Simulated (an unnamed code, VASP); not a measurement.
## Two plane-wave programs on ZnF2

Contents of INCAR:

```
SYSTEM = ZnF2
ALGO     = Normal         ! electronic algorithm
EDIFF    = 1E-6           ! SCF threshold, eV
ENCUT    = 600            ! plane-wave cutoff, eV
GGA      = PE             ! functional
GGA_COMPAT= .FALSE.      
ISIF     = 2              ! what is computed and relaxed
ISMEAR   = 0              ! smearing method
LASPH    = .TRUE.         ! aspherical terms in the spheres
LCHARG   = .TRUE.         ! write CHGCAR
LELF     = .TRUE.         ! ELF
LREAL    = .FALSE.        ! projectors in reciprocal space
LVHAR    = .TRUE.       
LWAVE    = .FALSE.        ! write WAVECAR
NBANDS   = 93             ! bands
NELM     = 120            ! most SCF steps
PREC     = Accurate       ! precision mode
SIGMA    = 0.02           ! smearing width, eV
```

KPOINTS

```
k-points
0
G
  4 4 4
  0 0 0
```

The input POSCAR:

```
ZnF2
1.0
   -5.3434613335      5.3434613335      5.3434613335
    5.3434613335     -5.3434613335      5.3434613335
    5.3434613335      5.3434613335     -5.3434613335
Zn F
6 12
Direct
    0.5000000000      0.7500000000      0.2500000000
    0.7500000000      0.2500000000      0.5000000000
    0.7500000000      0.5000000000      0.2500000000
    0.5000000000      0.2500000000      0.7500000000
    0.2500000000      0.7500000000      0.5000000000
    0.2500000000      0.5000000000      0.7500000000
    0.6474077122      0.0000000000      0.3525922878
    0.6474077122      0.6474077122      0.2948154244
    0.3525922878      0.7051845756      0.3525922878
    0.3525922878      0.6474077122      0.0000000000
    0.7051845756      0.3525922878      0.3525922878
    0.6474077122      0.2948154244      0.6474077122
    0.0000000000      0.3525922878      0.6474077122
    0.6474077122      0.3525922878      0.0000000000
    0.0000000000      0.6474077122      0.3525922878
    0.3525922878      0.0000000000      0.6474077122
    0.3525922878      0.3525922878      0.7051845756
    0.2948154244      0.6474077122      0.6474077122
```

Input for the unnamed code:

```yaml
crystal:
  lattice:
    - [-5.3434613335, 5.3434613335, 5.3434613335]
    - [5.3434613335, -5.3434613335, 5.3434613335]
    - [5.3434613335, 5.3434613335, -5.3434613335]
  atoms:
    - { symbol: Zn, position: [0.5, 0.75, 0.25] }
    - { symbol: Zn, position: [0.75, 0.25, 0.5] }
    - { symbol: Zn, position: [0.75, 0.5, 0.25] }
    - { symbol: Zn, position: [0.5, 0.25, 0.75] }
    - { symbol: Zn, position: [0.25, 0.75, 0.5] }
    - { symbol: Zn, position: [0.25, 0.5, 0.75] }
    - { symbol: F, position: [0.6474077122, 0.0, 0.3525922878] }
    - { symbol: F, position: [0.6474077122, 0.6474077122, 0.2948154244] }
    - { symbol: F, position: [0.3525922878, 0.7051845756, 0.3525922878] }
    - { symbol: F, position: [0.3525922878, 0.6474077122, 0.0] }
    - { symbol: F, position: [0.7051845756, 0.3525922878, 0.3525922878] }
    - { symbol: F, position: [0.6474077122, 0.2948154244, 0.6474077122] }
    - { symbol: F, position: [0.0, 0.3525922878, 0.6474077122] }
    - { symbol: F, position: [0.6474077122, 0.3525922878, 0.0] }
    - { symbol: F, position: [0.0, 0.6474077122, 0.3525922878] }
    - { symbol: F, position: [0.3525922878, 0.0, 0.6474077122] }
    - { symbol: F, position: [0.3525922878, 0.3525922878, 0.7051845756] }
    - { symbol: F, position: [0.2948154244, 0.6474077122, 0.6474077122] }
basis:
  ecutwfc: 420
kpoints:
  mp_grid: { grid: [4, 4, 4] }
  band_path: { path: [VBM, CBM], npoints: 2 }
hamiltonian:
  xc: pbe
scf:
  occupations: { method: gaussian, width: 0.02 }
output:
  forces: false
  stress: false
  eigenvalues: true
checkpoint:
  read: start.run
  write: ck
  compress: false
  write_wavefunctions: false
  write_every: 100000
```

Alike in both runs: task single point; functional PBE; k mesh 4 × 4 × 4; occupations gaussian, width 0.02 eV; no spin polarisation.

|  | VASP | unnamed code |
| --- | --- | --- |
| version | VASP 6.6.1 | unnamed code |
| potentials or method | VASP PAW PBE potentials, release 64 (Zn, F), cutoff 600 eV | scalar-relativistic, plane waves, PAW |
| valence electrons in the cell | 156 | 156 |

```tsv
	VASP	unnamed code	unnamed code less VASP
gap on the k mesh at the Fermi level (eV)	4.38	4.42	+0.049
least direct gap on the mesh (eV)	4.38	4.42	+0.049
```

With one functional, cell and mesh, what is left measures potentials, basis and numerics.

How long it took:

|  | unnamed code | VASP |
| --- | --- | --- |
| wall time | 86 s | not given |
| run on | 1 thread | 1 core |
| processor | Arm Neoverse V2 | AMD EPYC 9R45 (Zen 5) |
| launch command | `dft run input.yaml --threads 1 --pin off --max-ram 2560MiB --backend cpu --events-out ev --progress --plain --runs-dir out` | `mpirun -np 1 vasp_std > vasp.out` |

Each time is that of a single run on a shared host, so it is rough. A run may also have computed things that aren't shown. The unnamed code was a development build.
